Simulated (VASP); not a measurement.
# ZnS (F-43m) in VASP: further runs

The runs below take ZnS through single point, relaxation of cell and atoms, with PBE+D3(BJ).

Program: VASP 6.6.1. These are calculated values, not measurements. Logs are shortened: lines on timing, memory, paths and dates and some standing lists are left out, and cuts for length are marked.

**Measured values to compare with.**

“Electronic, vibrational, and thermodynamic properties of ZnS (zincblende and rocksalt structure)”, 2009, arxiv:0911.5022 quotes, for a bulk crystal of ZnS at 19 K: band gap 3.85 eV (direct).

How close the calculation comes is told below.

## 1. The cell of the first run

Symmetry: F-43m, No. 216, cubic system. Conventional cell: a = 5.404 Å, b = 5.404 Å, c = 5.404 Å, α = 90.00°, β = 90.00°, γ = 90.00°. Zn (site symmetry -43m) has 4 S at 2.34 Å within 3.1 Å. Within 3.1 Å of S (site symmetry -43m) lie 4 Zn at 2.34 Å.

## 2. Single point, PBE+D3(BJ)

File INCAR:

```
ALGO = Normal
EDIFF = 1E-6
ENCUT = 500
GGA = PE
GGA_COMPAT = F
ISIF = 2
ISMEAR = 0
IVDW = 12
LASPH = T
LCHARG = F
LREAL = F
LWAVE = F
NBANDS = 16
NELM = 120
PREC = Accurate
SIGMA = 0.1
```

File KPOINTS:

```
k-points
0
Gamma
  6 6 6
```

File POSCAR:

```
ZnS
1.0
    0.0000000000      2.7020000000      2.7020000000
    2.7020000000      0.0000000000      2.7020000000
    2.7020000000      2.7020000000      0.0000000000
Zn S
1 1
Direct
    0.2500000000      0.2500000000      0.2500000000
    0.0000000000      0.0000000000      0.0000000000
```

Potentials or basis: VASP PAW PBE potentials, release 64 (Zn, S).

Run with:

```console
cat potpaw_PBE.64/Zn/POTCAR potpaw_PBE.64/S/POTCAR > POTCAR
mpirun -np 1 vasp_std > vasp.out
```

OUTCAR:

```text
EDIFF = 1E-6
   ENCUT = 500
   GGA = PE
   ISIF = 2
   ISMEAR = 0
   IVDW = 12
   LASPH = T
   LREAL = F
   NELM = 120
   PREC = Accurate
 IVDW          = 12

 ion  position               nearest neighbor table
   1  0.250  0.250  0.250-   2 2.34   2 2.34   2 2.34   2 2.34
   2  0.000  0.000  0.000-   1 2.34   1 2.34   1 2.34   1 2.34

  LATTYP: Found a face centered cubic cell.
 ALAT       =     5.4040000000

  Lattice vectors:

 A1 = (   0.0000000000,   2.7020000000,   2.7020000000)
 A2 = (   2.7020000000,   0.0000000000,   2.7020000000)
 A3 = (   2.7020000000,   2.7020000000,   0.0000000000)

Analysis of symmetry for initial positions (statically):
=====================================================================
 Subroutine PRICEL returns:
 Original cell was already a primitive cell.

 Routine SETGRP: Setting up the symmetry group for a
 face centered cubic supercell.

 Subroutine GETGRP returns: Found 24 space group operations
 (whereof 24 operations were pure point group operations)
 out of a pool of 48 trial point group operations.

The static configuration has the point symmetry T_d .

Analysis of symmetry for dynamics (positions and initial velocities):
=====================================================================
 Subroutine PRICEL returns:
 Original cell was already a primitive cell.

 Routine SETGRP: Setting up the symmetry group for a
 face centered cubic supercell.

 Subroutine GETGRP returns: Found 24 space group operations
 (whereof 24 operations were pure point group operations)
 out of a pool of 48 trial point group operations.

The dynamic configuration has the point symmetry T_d .

 Subroutine INISYM returns: Found 24 space group operations
 (whereof 24 operations are pure point group operations),
 and found     1 'primitive' translations

----------------------------------------------------------------------------------------

                                     Primitive cell

  volume of cell :      39.4535

  direct lattice vectors                    reciprocal lattice vectors
     0.000000000  2.702000000  2.702000000    -0.185048113  0.185048113  0.185048113
     2.702000000  0.000000000  2.702000000     0.185048113 -0.185048113  0.185048113
     2.702000000  2.702000000  0.000000000     0.185048113  0.185048113 -0.185048113

  length of vectors
     3.821205046  3.821205046  3.821205046     0.320512733  0.320512733  0.320512733

  position of ions in fractional coordinates (direct lattice)
     0.250000000  0.250000000  0.250000000
     0.000000000  0.000000000  0.000000000

  ion indices of the primitive-cell ions
   primitive index   ion index
                 1           1
                 2           2

----------------------------------------------------------------------------------------

 KPOINTS: k-points

Automatic generation of k-mesh.
 Grid dimensions read from file:
 generate k-points for:    6    6    6

 Generating k-lattice:

  Cartesian coordinates                     Fractional coordinates (reciprocal lattice)
    -0.030841352  0.030841352  0.030841352     0.166666667  0.000000000  0.000000000
     0.030841352 -0.030841352  0.030841352     0.000000000  0.166666667  0.000000000
     0.030841352  0.030841352 -0.030841352     0.000000000  0.000000000  0.166666667

  Length of vectors
     0.053418789  0.053418789  0.053418789

  Shift w.r.t. Gamma in fractional coordinates (k-lattice)
     0.000000000  0.000000000  0.000000000

 Subroutine IBZKPT returns following result:
 ===========================================

 Found     16 irreducible k-points:

 Following reciprocal coordinates:
            Coordinates               Weight
  0.000000  0.000000  0.000000      1.000000
  0.166667  0.000000  0.000000      8.000000
  0.333333  0.000000  0.000000      8.000000
  0.500000  0.000000  0.000000      4.000000
  0.166667  0.166667  0.000000      6.000000
  0.333333  0.166667  0.000000     24.000000
[... 8 lines left out ...]
 -0.333333  0.333333  0.166667     24.000000
 -0.333333  0.500000  0.166667     12.000000
   k-points           NKPTS =     16   k-points in BZ     NKDIM =     16   number of bands    NBANDS=     16
   number of dos      NEDOS =    301   number of ions     NIONS =      2
   total plane-waves  NPLWV =  21952
   dimension x,y,z NGX =    28 NGY =   28 NGZ =   28
   dimension x,y,z NGXF=    56 NGYF=   56 NGZF=   56
   ions per type =               1   1
   NGX,Y,Z   is equivalent  to a cutoff of  12.18, 12.18, 12.18 a.u.
   NGXF,Y,Z  is equivalent  to a cutoff of  24.36, 24.36, 24.36 a.u.
 SYSTEM =  unknown system
   PREC   = accura    normal or accurate (medium, high low for compatibility)
   ISTART =      0    job   : 0-new  1-cont  2-samecut
   ICHARG =      2    charge: 1-file 2-atom 10-const
   ISPIN  =      1    spin polarized calculation?
   LNONCOLLINEAR =      F non collinear calculations
   LSORBIT =      F    spin-orbit coupling
   LASPH  =      T    aspherical Exc in radial PAW
   ENCUT  =  500.0 eV  36.75 Ry    6.06 a.u.   6.97  6.97  6.97*2*pi/ulx,y,z
   NELM   =    120;   NELMIN=  2; NELMDL= -5     # of ELM steps
   EDIFF  = 0.1E-05   stopping-criterion for ELM
   LREAL  =      F    real-space projection
   EDIFFG = 0.1E-04   stopping-criterion for IOM
   NSW    =      0    number of steps for IOM
   IBRION =     -1    ionic relax: 0-MD 1-quasi-New 2-CG
   NFREE  =      0    steps in history (QN), initial steepest desc. (CG)
   ISIF   =      2    stress and relaxation
   ISYM   =      2    0-nonsym 1-usesym 2-fastsym
   POTIM  = 0.5000    time-step for ionic-motion
   TEBEG  =    0.0;   TEEND  =   0.0 temperature during run
   PSTRESS=    0.0 pullay stress
   NELECT =      18.0000    total number of electrons
   NUPDOWN=      -1.0000    fix difference up-down
   EMIN   =  10.00;   EMAX   =-10.00  energy-range for DOS
   EFERMI =   0.00;   METHOD = LEGACY
   ISMEAR =     0;   SIGMA  =   0.10  broadening in eV -4-tet -1-fermi 0-gaus
   EFERMI_NEDOS =   21; number of points for ismear=-14 and -15
   IALGO  =     38    algorithm
   IMIX   =      4    mixing-type and parameters
     AMIX     =   0.40;   BMIX     =  1.00
     AMIX_MAG =   1.60;   BMIX_MAG =  1.00
  volume/ion in A,a.u.               =      19.73       133.12
[... 48 lines left out ...]
      2      -4.2246      2.00000
      3      -4.1966      2.00000
      4      -4.1966      2.00000
      5      -3.7358      2.00000
      6      -3.7358      2.00000
[... 8 lines left out ...]
     15      13.0852      0.00000
     16      14.8124      0.00000

 k-point     3 :       0.3333    0.0000    0.0000
  band No.  band energies     occupation
      1     -10.3693      2.00000
      2      -4.1378      2.00000
      3      -4.1378      2.00000
      4      -4.0672      2.00000
      5      -3.7221      2.00000
      6      -3.7221      2.00000
[... 8 lines left out ...]
     15      13.6947      0.00000
     16      13.9757      0.00000

 k-point     4 :       0.5000    0.0000    0.0000
  band No.  band energies     occupation
      1     -10.1036      2.00000
      2      -4.1169      2.00000
      3      -4.1169      2.00000
      4      -3.7036      2.00000
      5      -3.7036      2.00000
      6      -3.5311      2.00000
[... 8 lines left out ...]
     15      15.5166      0.00000
     16      15.5166      0.00000

 k-point     5 :       0.1667    0.1667    0.0000
  band No.  band energies     occupation
      1     -10.7608      2.00000
      2      -4.2629      2.00000
      3      -4.1634      2.00000
      4      -4.1634      2.00000
      5      -3.7605      2.00000
      6      -3.7151      2.00000
[... 8 lines left out ...]
     15      14.2252      0.00000
     16      16.1052      0.00000

 k-point     6 :       0.3333    0.1667    0.0000
  band No.  band energies     occupation
      1     -10.3830      2.00000
      2      -4.2189      2.00000
      3      -4.0929      2.00000
      4      -4.0782      2.00000
      5      -3.7527      2.00000
      6      -3.6988      2.00000
[... 8 lines left out ...]
     15      14.6622      0.00000
     16      16.1139      0.00000

 k-point     7 :       0.5000    0.1667    0.0000
  band No.  band energies     occupation
      1     -10.0343      2.00000
      2      -4.1237      2.00000
      3      -4.0625      2.00000
      4      -3.8321      2.00000
      5      -3.6981      2.00000
      6      -3.5759      2.00000
[... 8 lines left out ...]
     15      15.5574      0.00000
     16      16.1387      0.00000

 k-point     8 :      -0.3333    0.1667    0.0000
  band No.  band energies     occupation
      1     -10.1235      2.00000
      2      -4.1122      2.00000
      3      -4.0864      2.00000
      4      -3.8996      2.00000
      5      -3.7365      2.00000
      6      -3.6693      2.00000
[... 8 lines left out ...]
     15      15.1515      0.00000
     16      16.2433      0.00000

 k-point     9 :      -0.1667    0.1667    0.0000
  band No.  band energies     occupation
      1     -10.5366      2.00000
      2      -4.1862      2.00000
      3      -4.1526      2.00000
      4      -4.1358      2.00000
      5      -3.7547      2.00000
      6      -3.7096      2.00000
[... 8 lines left out ...]
     15      14.0875      0.00000
     16      16.4893      0.00000

 k-point    10 :       0.3333    0.3333    0.0000
  band No.  band energies     occupation
      1     -10.1472      2.00000
      2      -4.2786      2.00000
      3      -3.9953      2.00000
      4      -3.9953      2.00000
      5      -3.7442      2.00000
      6      -3.6774      2.00000
[... 8 lines left out ...]
     15      15.1496      0.00000
     16      19.2431      0.00000

 k-point    11 :       0.5000    0.3333    0.0000
  band No.  band energies     occupation
      1      -9.8789      2.00000
      2      -4.1955      2.00000
      3      -3.9469      2.00000
      4      -3.9071      2.00000
      5      -3.6784      2.00000
      6      -3.5515      2.00000
[... 8 lines left out ...]
     15      15.7507      0.00000
     16      16.9815      0.00000

 k-point    12 :      -0.3333    0.3333    0.0000
  band No.  band energies     occupation
      1      -9.8701      2.00000
      2      -4.1227      2.00000
      3      -3.9896      2.00000
      4      -3.7923      2.00000
      5      -3.7189      2.00000
      6      -3.4547      2.00000
[... 8 lines left out ...]
     15      13.8037      0.00000
     16      18.6273      0.00000

 k-point    13 :       0.5000    0.5000    0.0000
  band No.  band energies     occupation
      1      -9.7915      2.00000
      2      -4.2584      2.00000
      3      -3.8891      2.00000
      4      -3.8891      2.00000
      5      -3.6585      2.00000
      6      -3.5175      2.00000
[... 8 lines left out ...]
     15      15.8253      0.00000
     16      16.6502      0.00000

 k-point    14 :       0.5000    0.3333    0.1667
  band No.  band energies     occupation
      1     -10.0508      2.00000
      2      -4.1393      2.00000
      3      -4.0525      2.00000
      4      -3.9352      2.00000
      5      -3.7108      2.00000
      6      -3.6587      2.00000
[... 8 lines left out ...]
     15      16.0630      0.00000
     16      16.6795      0.00000

 k-point    15 :      -0.3333    0.3333    0.1667
  band No.  band energies     occupation
      1      -9.8700      2.00000
      2      -4.0988      2.00000
      3      -4.0110      2.00000
      4      -3.7864      2.00000
      5      -3.7438      2.00000
      6      -3.4208      2.00000
[... 8 lines left out ...]
     15      15.8508      0.00000
     16      16.5339      0.00000

 k-point    16 :      -0.3333    0.5000    0.1667
  band No.  band energies     occupation
      1      -9.7871      2.00000
      2      -4.1400      2.00000
      3      -3.9379      2.00000
      4      -3.8502      2.00000
      5      -3.7109      2.00000
      6      -3.3796      2.00000
[... 8 lines left out ...]
     15      16.0175      0.00000
     16      16.9650      0.00000

------------------------ aborting loop because EDIFF is reached ----------------------------------------

 Edisp (eV)   -0.61638

 E8    (eV) :    -0.2424

  FORCE on cell =-STRESS in cart. coord.  units (eV):
  Direction    XX          YY          ZZ          XY          YZ          ZX
  --------------------------------------------------------------------------------------
  -------------------------------------------------------------------------------------
  Total      -0.24502    -0.24502    -0.24502     0.00000     0.00000    -0.00000
  in kB      -9.95024    -9.95024    -9.95024     0.00000     0.00000    -0.00000
  external pressure =       -9.95 kB  Pullay stress =        0.00 kB

 VOLUME and BASIS-vectors are now :
 -----------------------------------------------------------------------------
  energy-cutoff  :      500.00
  volume of cell :       39.45
      direct lattice vectors                 reciprocal lattice vectors
     0.000000000  2.702000000  2.702000000    -0.185048113  0.185048113  0.185048113
     2.702000000  0.000000000  2.702000000     0.185048113 -0.185048113  0.185048113
     2.702000000  2.702000000  0.000000000     0.185048113  0.185048113 -0.185048113

 POSITION                                       TOTAL-FORCE (eV/Angst)
 -----------------------------------------------------------------------------------
      1.35100      1.35100      1.35100         0.000000     -0.000000      0.000000
      0.00000      0.00000      0.00000        -0.000000      0.000000     -0.000000
 -----------------------------------------------------------------------------------
    total drift:                               -0.000000     -0.000000     -0.000000

  FREE ENERGIE OF THE ION-ELECTRON SYSTEM (eV)
  ---------------------------------------------------
  free  energy   TOTEN  =        -7.4603580377 eV

  energy  without entropy=       -7.4603580377  energy(sigma->0) =       -7.46035804
```

Run time: 14 s. Hardware: 1 thread of Intel Xeon 8481C, shared host; peak memory 0.16 GiB.

What came out:

| Property | Result |
| --- | --- |
| Free energy | -7.4604 eV |
| Pressure | -1.0 GPa |
| Band gap on the k mesh | 2.11 eV |
| Dispersion energy per atom | -0.308 eV |

## 3. Relaxation of cell and atoms, PBE+D3(BJ)

File INCAR:

```
SYSTEM = ZnS
ALGO     = Normal         ! electronic algorithm
EDIFF    = 1E-7           ! SCF threshold, eV
EDIFFG   = -0.002         ! ionic threshold
ENCUT    = 500            ! plane-wave cutoff, eV
GGA      = PE             ! functional
GGA_COMPAT= .FALSE.      
IBRION   = 2              ! ionic algorithm
ISIF     = 3              ! what is computed and relaxed
ISMEAR   = 0              ! smearing method
IVDW     = 12             ! dispersion correction
LASPH    = .TRUE.         ! aspherical terms in the spheres
LCHARG   = .FALSE.        ! write CHGCAR
LREAL    = .FALSE.        ! projectors in reciprocal space
LWAVE    = .FALSE.        ! write WAVECAR
NELM     = 120            ! most SCF steps
NELMIN   = 4            
NSW      = 100            ! ionic steps
PREC     = Accurate       ! precision mode
SIGMA    = 0.02           ! smearing width, eV
```

File KPOINTS:

```
k-points
0
G
  10 10 10
  0 0 0
```

POSCAR is that of step 2.

Potentials or basis: VASP PAW PBE potentials, release 64 (Zn, S).

Run with:

```console
cat potpaw_PBE.64/Zn/POTCAR potpaw_PBE.64/S/POTCAR > POTCAR
mpirun -np 1 vasp_std > vasp.out
```

Run time: 53 s. Hardware: 1 thread of Intel Xeon 8481C, shared host; peak memory 0.18 GiB.

It converged, with:

```
Free energy                           : -7.4652 eV
Relaxed volume                        : 19.46 Å³/atom
Relaxed cell                          : a = 3.804 Å, b = 3.804 Å, c = 3.804 Å, α = 60.00°, β = 60.00°, γ = 60.00°
Space group after relaxing (to 0.1 Å) : F-43m (No. 216)
Energy gained by relaxing             : 0.9 meV/atom
Ionic steps                           : 3
Pressure after relaxing               : 0.0 GPa
Band gap on the k mesh                : 2.18 eV
Dispersion energy per atom            : -0.313 eV
```

Step by step:
```
step  energy change (eV)  largest force (eV/Å)  pressure (GPa)  volume (Å³)
   1              0.0000                0.0000           -1.01        39.45
   2             -0.0016                0.0000            0.35        38.75
   3             -0.0017                0.0000            0.01        38.91
```

Final structure:
```
Zn S
1.0
     0.00000    2.68964    2.68964
     2.68964    0.00000    2.68964
     2.68964    2.68964    0.00000
Zn S
1 1
Direct
  0.25000 0.25000 0.25000
  0.00000 0.00000 0.00000
```

Levels at points of the mesh, in eV from the valence-band top:
| k point | band 7 | band 8 | band 9 | band 10 | band 11 | band 12 |
| --- | --- | --- | --- | --- | --- | --- |
| (0.00, 0.00, 0.00) | 0.00 | 0.00 | 0.00 | 2.18 | 6.39 | 6.39 |
| (0.50, 0.00, 0.00) | -5.38 | -0.89 | -0.89 | 3.34 | 6.92 | 6.92 |
| (0.50, 0.50, 0.00) | -4.61 | -2.27 | -2.27 | 3.38 | 4.07 | 11.08 |

PBE gaps usually lie below the measured ones, often by a third to a half.

## 4. Single point, PBE+D3(BJ) (20.00 Å³/atom)

This run uses another cell than the first one, of 20.00 Å³/atom.

File INCAR:

```
ALGO = Normal
EDIFF = 1E-6
ENCUT = 500
GGA = PE
GGA_COMPAT = F
ISIF = 2
ISMEAR = 0
IVDW = 12
LASPH = T
LCHARG = T
LELF = T
LREAL = F
LVHAR = T
LWAVE = F
NBANDS = 16
NELM = 120
PREC = Accurate
SIGMA = 0.02
```

File KPOINTS:

```
k-points
0
Gamma
  10 10 10
```

File POSCAR:

```
ZnS
1.0
    0.0000000000      2.7142804562      2.7142804562
    2.7142804562      0.0000000000      2.7142804562
    2.7142804562      2.7142804562      0.0000000000
Zn S
1 1
Direct
    0.2500000000      0.2500000000      0.2500000000
    0.0000000000      0.0000000000      0.0000000000
```

Run with:

```console
cat potpaw_PBE.64/Zn/POTCAR potpaw_PBE.64/S/POTCAR > POTCAR
mpirun -np 1 vasp_std > vasp.out
```

Wall time 25 s (1 thread of Intel Xeon (Emerald Rapids), shared host); peak memory 0.18 GiB.

It converged, with:

- Free energy: -7.4586 eV
- Pressure: -2.0 GPa
- Band gap on the k mesh: 2.05 eV
- Dispersion energy per atom: -0.304 eV

Levels at points of the mesh, in eV from the valence-band top:
```csv
k point,band 6,band 7,band 8,band 9,band 10,band 11,band 12,band 13
"(0.00, 0.00, 0.00)",-5.80,0.00,0.00,0.00,2.05,6.41,6.41,6.41
"(0.50, 0.00, 0.00)",-5.61,-5.20,-0.85,-0.85,3.28,6.93,6.93,8.82
"(0.50, 0.50, 0.00)",-5.59,-4.51,-2.17,-2.17,3.44,4.07,10.88,11.88
```

## 5. The runs side by side

```tsv
task	cell	k mesh	smearing	gap on the mesh (eV)	pressure (GPa)
single point	a = 3.821 Å, angles 60.0°, 2 atoms	6 × 6 × 6	gaussian 0.1 eV	2.11	-1.0
relaxation of cell and atoms	relaxed from a = 3.821 Å, angles 60.0°, 2 atoms	10 × 10 × 10	gaussian 0.02 eV	2.18	0.0
single point	a = 3.839 Å, angles 60.0°, 2 atoms	10 × 10 × 10	gaussian 0.02 eV	2.05	-2.0
```

Alike in all rows: level PBE+D3(BJ); potentials or basis VASP PAW PBE potentials, release 64 (Zn, S); no spin polarisation; cutoff (eV) 500.

Total energies depend on the potentials used, so only differences within one code and one set of settings carry meaning.

## 6. How close it comes

Step 2. Against the measured gap of ZnS, 3.85 eV (direct; 19 K; quoted in “Electronic, vibrational, and thermodynamic properties of ZnS (zincblende and rocksalt structure)”, 2009, arxiv:0911.5022), the calculated 2.11 eV is off by -1.74 eV. The value is that of PBE+D3(BJ), without temperature or zero-point motion. Semilocal functionals fall short of measured gaps as a rule.
